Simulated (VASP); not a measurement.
# Si2N (Fddd) in VASP: single point with PBE

Aim: the single point of Si2N with PBE.

Everything below comes from runs of VASP 6.6.1. Logs are shortened: lines on timing, memory, paths and dates and some standing lists are left out, and cuts for length are marked.

**1. The cell of the first run**

Symmetry: Fddd, No. 70, orthorhombic system. Conventional cell: a = 4.466 Å, b = 7.766 Å, c = 8.241 Å, α = 90.00°, β = 90.00°, γ = 90.00°. N (site symmetry 222) has 10 Si at 2.42 to 2.59 Å and 4 N at 3.04 Å within 3.2 Å. Within 3.2 Å of Si (site symmetry 2) lie 5 N at 2.42 to 2.59 Å and 9 Si at 2.45 to 3.04 Å.

**2. Single point, PBE**

File INCAR:

```
ALGO = Normal
EDIFF = 1E-6
ENCUT = 600
GGA = PE
GGA_COMPAT = False
ISIF = 2
ISMEAR = 1
LASPH = True
LCHARG = False
LREAL = False
LWAVE = False
NBANDS = 22
NELM = 120
PREC = Accurate
SIGMA = 0.2553
```

File KPOINTS:

```
k-points
0
Gamma
  7 7 7
```

File POSCAR:

```
Si2N
1.0
    0.0000000000      4.4660550000      0.0000000000
    0.0000000000     -2.2330270000      4.1207360000
    3.8828290000      2.2330270000      0.0000000000
N Si
2 4
Direct
    0.0000000000      0.0000000000      0.0000000000
    0.2500000000      0.5000000000      0.5000000000
    0.6700000000      0.0000000000      0.6600000000
    0.3300000000      0.0000000000      0.3400000000
    0.5800000000      0.5000000000      0.8400000000
    0.9200000000      0.5000000000      0.1600000000
```

Potentials or basis: VASP PAW PBE potentials, release 64 (N, Si).

Command:

```bash
$ cat potpaw_PBE.64/N/POTCAR potpaw_PBE.64/Si/POTCAR > POTCAR
$ mpirun -np 1 vasp_std > vasp.out
```

OUTCAR:

```text
EDIFF = 1E-6
   ENCUT = 600
   GGA = PE
   ISIF = 2
   ISMEAR = 1
   LASPH = True
   LREAL = False
   NELM = 120
   PREC = Accurate

 ion  position               nearest neighbor table
   1  0.000  0.000  0.000-   6 2.42   6 2.42   5 2.42   5 2.42
   2  0.250  0.500  0.500-   4 2.42   4 2.42   3 2.42   3 2.42
   3  0.670  0.000  0.660-   2 2.42   2 2.42   5 2.45   5 2.45   4 2.56   4 2.56   4 2.64   6 3.04
                             6 3.04   6 3.04   6 3.04
   4  0.330  0.000  0.340-   2 2.42   2 2.42   6 2.45   6 2.45   3 2.56   3 2.56   3 2.64   5 3.04
                             5 3.04   5 3.04   5 3.04
   5  0.580  0.500  0.840-   1 2.42   1 2.42   3 2.45   3 2.45   6 2.56   6 2.56   6 2.64   4 3.04
                             4 3.04   4 3.04   4 3.04
   6  0.920  0.500  0.160-   1 2.42   1 2.42   4 2.45   4 2.45   5 2.56   5 2.56   5 2.64   3 3.04
                             3 3.04   3 3.04   3 3.04

  LATTYP: Found a face centered orthorhombic cell.
 ALAT       =     4.4660550000
 B/A-ratio  =     1.7388182635
 C/A-ratio  =     1.8453583756

  Lattice vectors:

 A1 = (   3.8828290000,  -0.0000010000,  -4.1207360000)
 A2 = (   0.0000000000,   2.2330270000,  -4.1207360000)
 A3 = (   3.8828290000,   2.2330270000,   0.0000000000)

Analysis of symmetry for initial positions (statically):
=====================================================================
 Subroutine PRICEL returns:
 Original cell was already a primitive cell.

 Routine SETGRP: Setting up the symmetry group for a
 face centered orthorhombic supercell.

 Subroutine GETGRP returns: Found  8 space group operations
 (whereof  4 operations were pure point group operations)
 out of a pool of  8 trial point group operations.

The static configuration has the point symmetry D_2 .
 The point group associated with its full space group is D_2h.

Analysis of symmetry for dynamics (positions and initial velocities):
=====================================================================
 Subroutine PRICEL returns:
 Original cell was already a primitive cell.

 Routine SETGRP: Setting up the symmetry group for a
 face centered orthorhombic supercell.

 Subroutine GETGRP returns: Found  8 space group operations
 (whereof  4 operations were pure point group operations)
 out of a pool of  8 trial point group operations.

The dynamic configuration has the point symmetry D_2 .
 The point group associated with its full space group is D_2h.

 Subroutine INISYM returns: Found  8 space group operations
 (whereof  4 operations are pure point group operations),
 and found     1 'primitive' translations

----------------------------------------------------------------------------------------

                                     Primitive cell

  volume of cell :      71.4574

  direct lattice vectors                    reciprocal lattice vectors
     0.000000000  4.466055000  0.000000000    -0.128772060  0.223911259  0.121337520
     0.000000000 -2.233027000  4.120736000     0.000000000  0.000000000  0.242675095
     3.882829000  2.233027000  0.000000000     0.257544177  0.000000000  0.000000000

  length of vectors
     4.466055000  4.686883268  4.479148426     0.285379203  0.242675095  0.257544177

  position of ions in fractional coordinates (direct lattice)
     0.000000000  0.000000000  0.000000000
     0.250000000  0.500000000  0.500000000
     0.670000000  0.000000000  0.660000000
     0.330000000  0.000000000  0.340000000
     0.580000000  0.500000000  0.840000000
     0.920000000  0.500000000  0.160000000

  ion indices of the primitive-cell ions
   primitive index   ion index
                 1           1
                 2           2
                 3           3
                 4           4
                 5           5
                 6           6

----------------------------------------------------------------------------------------

 KPOINTS: k-points

Automatic generation of k-mesh.
 Grid dimensions read from file:
 generate k-points for:    7    7    7

 Generating k-lattice:

  Cartesian coordinates                     Fractional coordinates (reciprocal lattice)
    -0.018396009  0.031987323  0.017333931     0.142857143 -0.000000000  0.000000000
     0.000000000  0.000000000  0.034667871     0.000000000  0.142857143  0.000000000
     0.036792025  0.000000000  0.000000000     0.000000000  0.000000000  0.142857143

  Length of vectors
     0.040768458  0.034667871  0.036792025

  Shift w.r.t. Gamma in fractional coordinates (k-lattice)
     0.000000000  0.000000000  0.000000000

 Subroutine IBZKPT returns following result:
 ===========================================

 Found     64 irreducible k-points:

 Following reciprocal coordinates:
            Coordinates               Weight
  0.000000  0.000000  0.000000      1.000000
  0.142857  0.000000 -0.000000      8.000000
  0.285714  0.000000 -0.000000      8.000000
  0.428571  0.000000 -0.000000      8.000000
  0.000000  0.142857  0.000000      2.000000
  0.142857  0.142857 -0.000000      8.000000
[... 16 lines left out ...]
  0.000000  0.142857  0.142857      4.000000
  0.285714  0.142857  0.142857      4.000000
 [... further k-points ...]
   k-points           NKPTS =     64   k-points in BZ     NKDIM =     64   number of bands    NBANDS=     22
   number of dos      NEDOS =    301   number of ions     NIONS =      6
   total plane-waves  NPLWV =  51840
   dimension x,y,z NGX =    36 NGY =   40 NGZ =   36
   dimension x,y,z NGXF=    72 NGYF=   80 NGZF=   72
   ions per type =               2   4
   NGX,Y,Z   is equivalent  to a cutoff of  13.40, 14.19, 13.36 a.u.
   NGXF,Y,Z  is equivalent  to a cutoff of  26.80, 28.38, 26.72 a.u.
 SYSTEM =  unknown system
   PREC   = accura    normal or accurate (medium, high low for compatibility)
   ISTART =      0    job   : 0-new  1-cont  2-samecut
   ICHARG =      2    charge: 1-file 2-atom 10-const
   ISPIN  =      1    spin polarized calculation?
   LNONCOLLINEAR =      F non collinear calculations
   LSORBIT =      F    spin-orbit coupling
   LASPH  =      T    aspherical Exc in radial PAW
   ENCUT  =  600.0 eV  44.10 Ry    6.64 a.u.   8.92  9.36  8.95*2*pi/ulx,y,z
   NELM   =    120;   NELMIN=  2; NELMDL= -5     # of ELM steps
   EDIFF  = 0.1E-05   stopping-criterion for ELM
   LREAL  =      F    real-space projection
   EDIFFG = 0.1E-04   stopping-criterion for IOM
   NSW    =      0    number of steps for IOM
   IBRION =     -1    ionic relax: 0-MD 1-quasi-New 2-CG
   NFREE  =      0    steps in history (QN), initial steepest desc. (CG)
   ISIF   =      2    stress and relaxation
   ISYM   =      2    0-nonsym 1-usesym 2-fastsym
   POTIM  = 0.5000    time-step for ionic-motion
   TEBEG  =    0.0;   TEEND  =   0.0 temperature during run
   PSTRESS=    0.0 pullay stress
   NELECT =      26.0000    total number of electrons
   NUPDOWN=      -1.0000    fix difference up-down
   EMIN   =  10.00;   EMAX   =-10.00  energy-range for DOS
   EFERMI =   0.00;   METHOD = LEGACY
   ISMEAR =     1;   SIGMA  =   0.26  broadening in eV -4-tet -1-fermi 0-gaus
   EFERMI_NEDOS =   21; number of points for ismear=-14 and -15
   IALGO  =     38    algorithm
   IMIX   =      4    mixing-type and parameters
     AMIX     =   0.40;   BMIX     =  1.00
     AMIX_MAG =   1.60;   BMIX_MAG =  1.00
  volume/ion in A,a.u.               =      11.91        80.37
  Fermi-wavevector in a.u.,A,eV,Ry     =   1.168737  2.208593 18.584836  1.365947
  Thomas-Fermi vector in A             =   2.305220
   LORBIT       =      0    0 simple, 1 ext, 2 COOP (PROOUT), +10 PAW based schemes
   GGA     = PE    functional components
   LHFCALC =     F    Hartree Fock is set to
   AEXX    =    0.0000 exact exchange contribution
   IVDW    =     0    specifies the selected vdW correction
   LEPSILON=     F    determine dielectric tensor
   LRPA    =     F    only Hartree local field effects (RPA)
 non-spin polarized calculation
 Methfessel and Paxton  Order N= 1 SIGMA  =   0.26
  energy-cutoff  :      600.00
  volume of cell :       71.46
 maximum number of plane-waves:      2407
   NGX = 17   NGY = 19   NGZ = 17

 number of electron      26.0000000 magnetization

 Free energy of the ion-electron system (eV)
  ---------------------------------------------------
  ext. energy  EPLUGINS =         0.00000000
  ---------------------------------------------------
  free energy    TOTEN  =       -31.05960554 eV

  energy without entropy =      -31.05369549  energy(sigma->0) =      -31.05763552

 E-fermi :   9.1617     XC(G=0): -11.4965

 val. band max:        9.1567020709   @ k =   0.0000   0.1429   0.2857
 cond. band min:       9.1806486857   @ k =   0.0000   0.2857   0.0000
 fundamental gap:      0.0239466148
 Fermi energy:         9.1617469289

 k-point     1 :       0.0000    0.0000    0.0000
  band No.  band energies     occupation
      1      -7.2028      2.00000
      2      -3.7895      2.00000
      3       0.4980      2.00000
      4       2.2339      2.00000
      5       3.2398      2.00000
      6       3.2410      2.00000
[... 14 lines left out ...]
     21      15.6895      0.00000
     22      16.8758      0.00000

 k-point     2 :       0.1429    0.0000   -0.0000
  band No.  band energies     occupation
      1      -7.0154      2.00000
      2      -3.8833      2.00000
      3       0.0029      2.00000
      4       1.8042      2.00000
      5       2.5996      2.00000
      6       3.4190      2.00000
[... 14 lines left out ...]
     21      15.4563      0.00000
     22      16.8005      0.00000

 k-point     3 :       0.2857    0.0000   -0.0000
  band No.  band energies     occupation
      1      -6.4849      2.00000
      2      -4.1344      2.00000
      3      -1.1184      2.00000
      4       1.1443      2.00000
      5       1.5875      2.00000
      6       2.5586      2.00000
[... 14 lines left out ...]
     21      14.8269      0.00000
     22      15.8794      0.00000
[... 476 lines left out ...]
 k-point    23 :       0.0000    0.1429    0.1429
  band No.  band energies     occupation
      1      -6.9126      2.00000
      2      -4.0543      2.00000
      3       0.1865      2.00000
      4       0.8722      2.00000
      5       2.3289      2.00000
      6       3.7718      2.00000
[... 14 lines left out ...]
     21      15.3970      0.00000
     22      16.5753      0.00000

 k-point    24 :       0.2857    0.1429    0.1429
  band No.  band energies     occupation
      1      -6.2500      2.00000
      2      -4.4330      2.00000
      3      -1.1945      2.00000
      4      -0.2685      2.00000
      5       2.5342      2.00000
      6       3.5434      2.00000
[... 14 lines left out ...]
     21      15.5578      0.00000
     22      15.6717      0.00000

 [... further k-points ...]

------------------------ aborting loop because EDIFF is reached ----------------------------------------

  FORCE on cell =-STRESS in cart. coord.  units (eV):
  Direction    XX          YY          ZZ          XY          YZ          ZX
  --------------------------------------------------------------------------------------
  -------------------------------------------------------------------------------------
  Total       -2.9808471      0.0365890     -5.4526565      0.0000004     -0.0000007      0.0000000
  in kB      -66.8348779      0.8203790   -122.2563977      0.0000086     -0.0000148      0.0000000
  external PRESSURE =     -62.7569655 kB  Pullay stress =       0.0000000 kB

 VOLUME and BASIS-vectors are now :
 -----------------------------------------------------------------------------
  energy-cutoff  :      600.00
  volume of cell :       71.46
      direct lattice vectors                 reciprocal lattice vectors
     0.000000000  4.466055000  0.000000000    -0.128772060  0.223911259  0.121337520
     0.000000000 -2.233027000  4.120736000     0.000000000  0.000000000  0.242675095
     3.882829000  2.233027000  0.000000000     0.257544177  0.000000000  0.000000000

 POSITION                                       TOTAL-FORCE (eV/Angst)
 -----------------------------------------------------------------------------------
      0.00000      0.00000      0.00000         0.000000      0.000000      0.000000
      1.94141      1.11651      2.06037         0.000000     -0.000000      0.000000
      2.56267      4.46605      0.00000        -0.725522      0.000000      0.000000
      1.32016      2.23303      0.00000         0.725522     -0.000000      0.000000
      3.26158      3.34954      2.06037         0.725522     -0.000000     -0.000000
      0.62125      3.34954      2.06037        -0.725522      0.000000     -0.000000
 -----------------------------------------------------------------------------------
    total drift:                               -0.000000     -0.000000     -0.000000

  FREE ENERGIE OF THE ION-ELECTRON SYSTEM (eV)
  ---------------------------------------------------
  free  energy   TOTEN  =       -31.0596055431 eV

  energy  without entropy=      -31.0536954869  energy(sigma->0) =      -31.05763552
```

Run time: 3 min. Hardware: 1 thread of Intel Xeon 8481C, shared host; peak memory 0.26 GiB.

What came out:

| Quantity | Value |
| --- | --- |
| Free energy | -31.0596 eV |
| Pressure | -6.3 GPa |
| Largest force | 0.726 eV/Å |
| Band gap on the k mesh | zero (bands 13 and 14 overlap by 2.36 eV) |

Forces in eV/Å, atoms in the order of the input:
```
N    0.000  0.000  0.000
N    0.000  0.000  0.000
Si  -0.726  0.000  0.000
Si   0.726  0.000  0.000
Si   0.726  0.000  0.000
Si  -0.726  0.000  0.000
```

Levels at points of the mesh, in eV from the Fermi level:
```
           k point  band 10  band 11  band 12  band 13  band 14  band 15  band 16  band 17
(0.00, 0.00, 0.00)    -4.20    -3.95    -3.49    -3.27     0.02     0.48     0.68     2.48
```

Caveat: the stress differs along the axes, from -12 to 0 GPa.

The gap in the log of VASP goes by the Fermi energy; the results here count the filled bands.